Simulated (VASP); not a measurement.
SnO2, 3 atoms in the cell. Symmetry: R-3m, No. 166, trigonal system. Conventional cell: a = 3.238 Å, b = 3.238 Å, c = 12.877 Å, α = 90.00°, β = 90.00°, γ = 120.00°. Within 2.8 Å of Sn (site symmetry -3m) lie 6 O at 2.12 Å. O (site symmetry 3m) has 3 Sn at 2.12 Å and 3 O at 2.72 Å within 2.8 Å. 

| Property | Result |
| --- | --- |
| Program | VASP 6.6.1 |
| Task | relaxation of cell and atoms |
| Functional | PBE |
| Dispersion | D3(BJ) |
| Potentials or basis | VASP PAW PBE potentials, release 64 (Sn_d, O) |
| Cutoff | 600 eV |
| k mesh | 12 × 12 × 12 |
| Occupations | gaussian, width 0.02 eV |
| Spin | no spin polarisation |
| Dipole correction | no |
| Further INCAR settings | ALGO = Normal; EDIFF = 1e-07; IBRION = 2; EDIFFG = -0.005; NSW = 100; ISIF = 3 |

Potentials or basis: VASP PAW PBE potentials, release 64 (Sn_d, O).

Command:

```console
$ cat potpaw_PBE.64/Sn_d/POTCAR potpaw_PBE.64/O/POTCAR > POTCAR
$ mpirun -np 1 vasp_std > vasp.out
```

Hardware: 1 thread of Intel(R) Xeon(R) 6975P-C (Granite Rapids), on a shared host.

Estimate the wall time of this run.

Wall time 14 min on 1 thread of Intel(R) Xeon(R) 6975P-C (Granite Rapids), on a shared host, peak memory 0.36 GiB. Counts: scf iterations 84, k points 189, ion steps 10.
